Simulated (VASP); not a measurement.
A run of VASP 6.6.1 is set up as follows.

INCAR

```
ALGO = Normal
EDIFF = 1E-6
ENCUT = 520
GGA = PS
ISIF = 2
ISMEAR = -1
ISYM = 0
LASPH = True
LCHARG = False
LREAL = Auto
LWAVE = False
NBANDS = 167
NELECT = 256.0
NELM = 100
PREC = Accurate
SIGMA = 0.05
```

KPOINTS

```
Automatic mesh
0
Gamma
  1 1 1
  0.25 0.25 0.25
```

POSCAR

```
Mg33O32
1.0
    8.4288080000      0.0000000000      0.0000000000
    0.0000000000      8.4288080000      0.0000000000
    0.0000000000      0.0000000000      8.4288080000
O Mg
32 33
Direct
    0.2500000000      0.0000000000      0.0000000000
    0.2500000000      0.0000000000      0.5000000000
    0.2500000000      0.5000000000      0.0000000000
    0.2500000000      0.5000000000      0.5000000000
    0.7500000000      0.0000000000      0.0000000000
    0.7500000000      0.0000000000      0.5000000000
    0.7500000000      0.5000000000      0.0000000000
    0.7500000000      0.5000000000      0.5000000000
    0.0000000000      0.2500000000      0.0000000000
    0.0000000000      0.2500000000      0.5000000000
    0.0000000000      0.7500000000      0.0000000000
    0.0000000000      0.7500000000      0.5000000000
    0.5000000000      0.2500000000      0.0000000000
    0.5000000000      0.2500000000      0.5000000000
    0.5000000000      0.7500000000      0.0000000000
    0.5000000000      0.7500000000      0.5000000000
    0.0000000000      0.0000000000      0.2500000000
    0.0000000000      0.0000000000      0.7500000000
    0.0000000000      0.5000000000      0.2500000000
    0.0000000000      0.5000000000      0.7500000000
    0.5000000000      0.0000000000      0.2500000000
    0.5000000000      0.0000000000      0.7500000000
    0.5000000000      0.5000000000      0.2500000000
    0.5000000000      0.5000000000      0.7500000000
    0.2500000000      0.2500000000      0.2500000000
    0.2500000000      0.2500000000      0.7500000000
    0.2500000000      0.7500000000      0.2500000000
    0.2500000000      0.7500000000      0.7500000000
    0.7500000000      0.2500000000      0.2500000000
    0.7500000000      0.2500000000      0.7500000000
    0.7500000000      0.7500000000      0.2500000000
    0.7500000000      0.7500000000      0.7500000000
    0.0000000000      0.0000000000      0.0000000000
    0.0000000000      0.0000000000      0.5000000000
    0.0000000000      0.5000000000      0.0000000000
    0.0000000000      0.5000000000      0.5000000000
    0.5000000000      0.0000000000      0.0000000000
    0.5000000000      0.0000000000      0.5000000000
    0.5000000000      0.5000000000      0.0000000000
    0.5000000000      0.5000000000      0.5000000000
    0.2500000000      0.2500000000      0.0000000000
    0.2500000000      0.2500000000      0.5000000000
    0.2500000000      0.7500000000      0.0000000000
    0.2500000000      0.7500000000      0.5000000000
    0.7500000000      0.2500000000      0.0000000000
    0.7500000000      0.2500000000      0.5000000000
    0.7500000000      0.7500000000      0.0000000000
    0.7500000000      0.7500000000      0.5000000000
    0.2500000000      0.0000000000      0.2500000000
    0.2500000000      0.0000000000      0.7500000000
    0.2500000000      0.5000000000      0.2500000000
    0.2500000000      0.5000000000      0.7500000000
    0.7500000000      0.0000000000      0.2500000000
    0.7500000000      0.0000000000      0.7500000000
    0.7500000000      0.5000000000      0.2500000000
    0.7500000000      0.5000000000      0.7500000000
    0.0000000000      0.2500000000      0.2500000000
    0.0000000000      0.2500000000      0.7500000000
    0.0000000000      0.7500000000      0.2500000000
    0.0000000000      0.7500000000      0.7500000000
    0.5000000000      0.2500000000      0.2500000000
    0.5000000000      0.2500000000      0.7500000000
    0.5000000000      0.7500000000      0.2500000000
    0.5000000000      0.7500000000      0.7500000000
    0.3750000000      0.3750000000      0.3750000000
```

Potentials or basis: VASP PAW PBE potentials, release 64 (O, Mg).

Command:

```sh
$ cat potpaw_PBE.64/O/POTCAR potpaw_PBE.64/Mg/POTCAR > POTCAR
$ mpirun -np 1 vasp_std > vasp.out
```

(1) Estimate the largest force.

Answers

(1) 10.659 eV/Å.

Caveat: the cell carries a net charge on a neutralising background, which shifts energy and pressure; atoms lie so close that the PAW spheres overlap strongly, which falsifies energies and pressures; the PAW data sets were made with another functional, which shifts forces and pressure a little.

Run time: the PBEsol single point behind this (65 atoms in its input) took 20 min of wall time on one MPI rank of Intel Xeon Platinum 8259CL (Skylake/Cascade Lake). The host was shared, so the time is rough.
